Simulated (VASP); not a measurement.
# B2N (Pn-3m) in VASP: relaxation of cell and atoms with PBE

Aim: the relaxation of cell and atoms of B2N with PBE.

Program: VASP 6.6.1. These are calculated values, not measurements. Logs are shortened: lines on timing, memory, paths and dates and some standing lists are left out, and cuts for length are marked.

## (1) The cell of the first run

The structure is cubic, space group Pn-3m (No. 224). The conventional cell has a = 3.894 Å, b = 3.894 Å, c = 3.894 Å, α = 90.00°, β = 90.00°, γ = 90.00°. B (site symmetry -3m) has 2 N at 1.69 Å within 2.2 Å. N (site symmetry -43m) has 4 B at 1.69 Å within 2.2 Å.

The cell was generated, and may not be a known phase.

## (2) Relaxation of cell and atoms, PBE

INCAR reads:

```
SYSTEM = B2N
PREC     = Accurate       ! precision mode
ENCUT    = 600            ! plane-wave cutoff, eV
EDIFF    = 1E-7           ! SCF threshold, eV
ISMEAR   = 0              ! smearing method
SIGMA    = 0.2            ! smearing width, eV
LREAL    = .False.        ! projectors in reciprocal space
LASPH    = .True.         ! aspherical terms in the spheres
NELM     = 120            ! most SCF steps
ALGO     = Normal         ! electronic algorithm
ISIF     = 3              ! what is computed and relaxed
LWAVE    = .False.        ! write WAVECAR
LCHARG   = .False.        ! write CHGCAR
GGA      = PE             ! functional
IBRION   = 2              ! ionic algorithm
NSW      = 36             ! ionic steps
EDIFFG   = -0.08          ! ionic threshold
GGA_COMPAT= .False.      
NELMIN   = 4
```

KPOINTS reads:

```
Automatic mesh
0
Gamma
  4 4 4
  0 0 0
```

POSCAR reads:

```
B2N
1.0
    3.8939692000      0.0000000000      0.0000000000
    0.0000000000      3.8939692000      0.0000000000
    0.0000000000      0.0000000000      3.8939692000
B N
4 2
Direct
    0.7500000000      0.7500000000      0.7500000000
    0.2500000000      0.2500000000      0.7500000000
    0.2500000000      0.7500000000      0.2500000000
    0.7500000000      0.2500000000      0.2500000000
    0.0000000000      0.0000000000      0.0000000000
    0.5000000000      0.5000000000      0.5000000000
```

Potentials or basis: VASP PAW PBE potentials, release 64 (B, N).

Launch:

```bash
> cat potpaw_PBE.64/B/POTCAR potpaw_PBE.64/N/POTCAR > POTCAR
> mpirun -np 1 vasp_std > vasp.out
```

OUTCAR:

```text
SYSTEM = B2N
   PREC = Accurate
   ENCUT = 600
   EDIFF = 1E-7
   ISMEAR = 0
   LREAL = .False.
   LASPH = .True.
   NELM = 120
   ISIF = 3
   GGA = PE
   IBRION = 2
   NSW = 36
   EDIFFG = -0.08
   NELMIN = 4

 ion  position               nearest neighbor table
   1  0.750  0.750  0.750-   5 1.69   6 1.69
   2  0.250  0.250  0.750-   5 1.69   6 1.69
   3  0.250  0.750  0.250-   5 1.69   6 1.69
   4  0.750  0.250  0.250-   5 1.69   6 1.69
   5  0.000  0.000  0.000-   1 1.69   2 1.69   3 1.69   4 1.69
   6  0.500  0.500  0.500-   1 1.69   2 1.69   3 1.69   4 1.69

  LATTYP: Found a simple cubic cell.
 ALAT       =     3.8939692000

  Lattice vectors:

 A1 = (   3.8939692000,   0.0000000000,   0.0000000000)
 A2 = (   0.0000000000,   3.8939692000,   0.0000000000)
 A3 = (   0.0000000000,   0.0000000000,   3.8939692000)

Analysis of symmetry for initial positions (statically):
=====================================================================
 Subroutine PRICEL returns:
 Original cell was already a primitive cell.

 Routine SETGRP: Setting up the symmetry group for a
 simple cubic supercell.

 Subroutine GETGRP returns: Found 48 space group operations
 (whereof 24 operations were pure point group operations)
 out of a pool of 48 trial point group operations.

The static configuration has the point symmetry T_d .
 The point group associated with its full space group is O_h .

Analysis of symmetry for dynamics (positions and initial velocities):
=====================================================================
 Subroutine PRICEL returns:
 Original cell was already a primitive cell.

 Routine SETGRP: Setting up the symmetry group for a
 simple cubic supercell.

 Subroutine GETGRP returns: Found 48 space group operations
 (whereof 24 operations were pure point group operations)
 out of a pool of 48 trial point group operations.

The dynamic configuration has the point symmetry T_d .
 The point group associated with its full space group is O_h .

 Subroutine INISYM returns: Found 48 space group operations
 (whereof 24 operations are pure point group operations),
 and found     1 'primitive' translations

----------------------------------------------------------------------------------------

                                     Primitive cell

  volume of cell :      59.0442

  direct lattice vectors                    reciprocal lattice vectors
     3.893969200  0.000000000  0.000000000     0.256807373  0.000000000  0.000000000
     0.000000000  3.893969200  0.000000000     0.000000000  0.256807373  0.000000000
     0.000000000  0.000000000  3.893969200     0.000000000  0.000000000  0.256807373

  length of vectors
     3.893969200  3.893969200  3.893969200     0.256807373  0.256807373  0.256807373

  position of ions in fractional coordinates (direct lattice)
     0.750000000  0.750000000  0.750000000
     0.250000000  0.250000000  0.750000000
     0.250000000  0.750000000  0.250000000
     0.750000000  0.250000000  0.250000000
     0.000000000  0.000000000  0.000000000
     0.500000000  0.500000000  0.500000000

  ion indices of the primitive-cell ions
   primitive index   ion index
                 1           1
                 2           2
                 3           3
                 4           4
                 5           5
                 6           6

----------------------------------------------------------------------------------------

 KPOINTS: Automatic mesh

Automatic generation of k-mesh.
 Grid dimensions read from file:
 generate k-points for:    4    4    4

 Generating k-lattice:

  Cartesian coordinates                     Fractional coordinates (reciprocal lattice)
     0.064201843  0.000000000  0.000000000     0.250000000  0.000000000  0.000000000
     0.000000000  0.064201843  0.000000000     0.000000000  0.250000000  0.000000000
     0.000000000  0.000000000  0.064201843     0.000000000  0.000000000  0.250000000

  Length of vectors
     0.064201843  0.064201843  0.064201843

  Shift w.r.t. Gamma in fractional coordinates (k-lattice)
     0.000000000  0.000000000  0.000000000

 Subroutine IBZKPT returns following result:
 ===========================================

 Found     10 irreducible k-points:

 Following reciprocal coordinates:
            Coordinates               Weight
  0.000000  0.000000  0.000000      1.000000
  0.250000  0.000000  0.000000      6.000000
  0.500000  0.000000  0.000000      3.000000
  0.250000  0.250000  0.000000     12.000000
  0.500000  0.250000  0.000000     12.000000
  0.500000  0.500000  0.000000      3.000000
  0.250000  0.250000  0.250000      8.000000
  0.500000  0.250000  0.250000     12.000000
  0.500000  0.500000  0.250000      6.000000
  0.500000  0.500000  0.500000      1.000000
   k-points           NKPTS =     10   k-points in BZ     NKDIM =     10   number of bands    NBANDS=     15
   number of dos      NEDOS =    301   number of ions     NIONS =      6
   total plane-waves  NPLWV =  32768
   dimension x,y,z NGX =    32 NGY =   32 NGZ =   32
   dimension x,y,z NGXF=    64 NGYF=   64 NGZF=   64
   ions per type =               4   2
   NGX,Y,Z   is equivalent  to a cutoff of  13.66, 13.66, 13.66 a.u.
   NGXF,Y,Z  is equivalent  to a cutoff of  27.32, 27.32, 27.32 a.u.
 SYSTEM =  B2N
   PREC   = accura    normal or accurate (medium, high low for compatibility)
   ISTART =      0    job   : 0-new  1-cont  2-samecut
   ICHARG =      2    charge: 1-file 2-atom 10-const
   ISPIN  =      1    spin polarized calculation?
   LNONCOLLINEAR =      F non collinear calculations
   LSORBIT =      F    spin-orbit coupling
   LASPH  =      T    aspherical Exc in radial PAW
   ENCUT  =  600.0 eV  44.10 Ry    6.64 a.u.   7.78  7.78  7.78*2*pi/ulx,y,z
   NELM   =    120;   NELMIN=  4; NELMDL= -5     # of ELM steps
   EDIFF  = 0.1E-06   stopping-criterion for ELM
   LREAL  =      F    real-space projection
   EDIFFG = -.8E-01   stopping-criterion for IOM
   NSW    =     36    number of steps for IOM
   IBRION =      2    ionic relax: 0-MD 1-quasi-New 2-CG
   NFREE  =      1    steps in history (QN), initial steepest desc. (CG)
   ISIF   =      3    stress and relaxation
   ISYM   =      2    0-nonsym 1-usesym 2-fastsym
   POTIM  = 0.5000    time-step for ionic-motion
   TEBEG  =    0.0;   TEEND  =   0.0 temperature during run
   PSTRESS=    0.0 pullay stress
   NELECT =      22.0000    total number of electrons
   NUPDOWN=      -1.0000    fix difference up-down
   EMIN   =  10.00;   EMAX   =-10.00  energy-range for DOS
   EFERMI =   0.00;   METHOD = LEGACY
   ISMEAR =     0;   SIGMA  =   0.20  broadening in eV -4-tet -1-fermi 0-gaus
   EFERMI_NEDOS =   21; number of points for ismear=-14 and -15
   IALGO  =     38    algorithm
   IMIX   =      4    mixing-type and parameters
     AMIX     =   0.40;   BMIX     =  1.00
     AMIX_MAG =   1.60;   BMIX_MAG =  1.00
  volume/ion in A,a.u.               =       9.84        66.41
  Fermi-wavevector in a.u.,A,eV,Ry     =   1.178031  2.226155 18.881566  1.387756
  Thomas-Fermi vector in A             =   2.314367
   LORBIT       =      0    0 simple, 1 ext, 2 COOP (PROOUT), +10 PAW based schemes
   GGA     = PE    functional components
   LHFCALC =     F    Hartree Fock is set to
   AEXX    =    0.0000 exact exchange contribution
   IVDW    =     0    specifies the selected vdW correction
   LEPSILON=     F    determine dielectric tensor
   LRPA    =     F    only Hartree local field effects (RPA)
 conjugate gradient relaxation of ions
 non-spin polarized calculation
 Gauss-broadening in eV      SIGMA  =   0.20
  energy-cutoff  :      600.00
  volume of cell :       59.04
 maximum number of plane-waves:      1986
 NGX is ok and might be reduce to    32

--------------------------------------- Ionic step        1  -------------------------------------------

 number of electron      21.9999998 magnetization

 Free energy of the ion-electron system (eV)
  ---------------------------------------------------
  ext. energy  EPLUGINS =         0.00000000
  ---------------------------------------------------
  free energy    TOTEN  =       -34.20535513 eV

  energy without entropy =      -34.14543072  energy(sigma->0) =      -34.17539293

------------------------ aborting loop because EDIFF is reached ----------------------------------------

  FORCE on cell =-STRESS in cart. coord.  units (eV):
  Direction    XX          YY          ZZ          XY          YZ          ZX
  --------------------------------------------------------------------------------------
  -------------------------------------------------------------------------------------
  Total      -13.8444128    -13.8444128    -13.8444128     -0.0000000      0.0000000     -0.0000000
  in kB     -375.6709274   -375.6709274   -375.6709274     -0.0000000      0.0000000     -0.0000000
  external PRESSURE =    -375.6709274 kB  Pullay stress =       0.0000000 kB

 VOLUME and BASIS-vectors are now :
 -----------------------------------------------------------------------------
  energy-cutoff  :      600.00
  volume of cell :       59.04
      direct lattice vectors                 reciprocal lattice vectors
     3.893969200  0.000000000  0.000000000     0.256807373  0.000000000  0.000000000
     0.000000000  3.893969200  0.000000000     0.000000000  0.256807373  0.000000000
     0.000000000  0.000000000  3.893969200     0.000000000  0.000000000  0.256807373
[... 41 lines left out ...]
 POSITION                                       TOTAL-FORCE (eV/Angst)
 -----------------------------------------------------------------------------------
      2.59538      2.59538      2.59538        -0.000000      0.000000      0.000000
      0.86513      0.86513      2.59538         0.000000      0.000000      0.000000
      0.86513      2.59538      0.86513         0.000000     -0.000000      0.000000
      2.59538      0.86513      0.86513        -0.000000      0.000000     -0.000000
      0.00000      0.00000      0.00000        -0.000000     -0.000000     -0.000000
      1.73026      1.73026      1.73026         0.000000     -0.000000      0.000000
 -----------------------------------------------------------------------------------
    total drift:                               -0.000000      0.000000     -0.000000

  FREE ENERGIE OF THE ION-ELECTRON SYSTEM (eV)
  ---------------------------------------------------
  free  energy   TOTEN  =       -36.2612236877 eV

  energy  without entropy=      -36.2126147259  energy(sigma->0) =      -36.23691921

--------------------------------------- Ionic step        3  -------------------------------------------

 number of electron      21.9999999 magnetization

 Free energy of the ion-electron system (eV)
  ---------------------------------------------------
  ext. energy  EPLUGINS =         0.00000000
  ---------------------------------------------------
  free energy    TOTEN  =       -36.40614167 eV

  energy without entropy =      -36.34841060  energy(sigma->0) =      -36.37727613

 E-fermi :   7.6728     XC(G=0): -11.9201

 val. band max:        7.6699398439   @ k =   0.5000   0.0000   0.0000
 cond. band min:       7.9000050072   @ k =   0.5000   0.5000   0.0000
 fundamental gap:      0.2300651634
 Fermi energy:         7.6728445835

 k-point     1 :       0.0000    0.0000    0.0000
  band No.  band energies     occupation
      1     -13.3875      2.00000
      2     -11.2956      2.00000
      3      -1.7547      2.00000
      4      -1.7547      2.00000
      5      -1.7547      2.00000
      6      -0.4119      2.00000
      7      -0.4119      2.00000
      8      -0.4119      2.00000
      9       2.5373      2.00000
     10       2.5373      2.00000
     11       4.6206      2.00000
     12      10.5889      0.00000
     13      10.5889      0.00000
     14      10.5889      0.00000
     15      14.7459      0.00000
[... 182 lines left out ...]
 POSITION                                       TOTAL-FORCE (eV/Angst)
 -----------------------------------------------------------------------------------
      2.65221      2.65221      2.65221         0.000000     -0.000000     -0.000000
      0.88407      0.88407      2.65221         0.000000     -0.000000      0.000000
      0.88407      2.65221      0.88407        -0.000000      0.000000     -0.000000
      2.65221      0.88407      0.88407        -0.000000      0.000000      0.000000
      0.00000      0.00000      0.00000        -0.000000     -0.000000     -0.000000
      1.76814      1.76814      1.76814        -0.000000     -0.000000     -0.000000
 -----------------------------------------------------------------------------------
    total drift:                               -0.000000      0.000000     -0.000000

  FREE ENERGIE OF THE ION-ELECTRON SYSTEM (eV)
  ---------------------------------------------------
  free  energy   TOTEN  =       -36.4061416661 eV

  energy  without entropy=      -36.3484105993  energy(sigma->0) =      -36.37727613

 reached required accuracy - stopping structural energy minimisation
```

Run time: 32 s. Hardware: 1 thread of Intel Xeon 8481C, shared host; peak memory 0.17 GiB.

Results:

* Free energy: -36.4061 eV
* Relaxed volume: 7.37 Å³/atom
* Relaxed cell: a = 3.536 Å, b = 3.536 Å, c = 3.536 Å, α = 90.00°, β = 90.00°, γ = 90.00°
* Space group after relaxing (to 0.1 Å): Pn-3m (No. 224)
* Energy gained by relaxing: 366.8 meV/atom
* Ionic steps: 3
* Pressure after relaxing: 0.3 GPa
* Band gap on the k mesh: zero (bands 11 and 12 overlap by 0.40 eV)

The path:
| step | energy change (eV) | largest force (eV/Å) | pressure (GPa) | volume (Å³) |
| --- | --- | --- | --- | --- |
| 1 | 0.0000 | 0.0000 | -37.57 | 59.04 |
| 2 | -2.0559 | 0.0000 | 17.31 | 41.44 |
| 3 | -2.2008 | 0.0000 | 0.27 | 44.22 |

Final structure:
```cif
data_structure
_symmetry_space_group_name_H-M 'P 1'
_symmetry_Int_Tables_number 1
_cell_length_a 3.5363
_cell_length_b 3.5363
_cell_length_c 3.5363
_cell_angle_alpha 90.000
_cell_angle_beta 90.000
_cell_angle_gamma 90.000
_cell_volume 44.22
loop_
_atom_site_label
_atom_site_type_symbol
_atom_site_fract_x
_atom_site_fract_y
_atom_site_fract_z
_atom_site_occupancy
B1 B 0.75000 0.75000 0.75000 1
B2 B 0.25000 0.25000 0.75000 1
B3 B 0.25000 0.75000 0.25000 1
B4 B 0.75000 0.25000 0.25000 1
N1 N 0.00000 0.00000 0.00000 1
N2 N 0.50000 0.50000 0.50000 1
```

Caveat: the k points lie up to 0.44 Å⁻¹ apart in the final cell; the volume moved by over 15 % at a fixed basis, so the end points are rough; semilocal functionals underestimate gaps, and a narrow one can read as zero.

The gap in the log of VASP goes by the Fermi energy; the results here count the filled bands.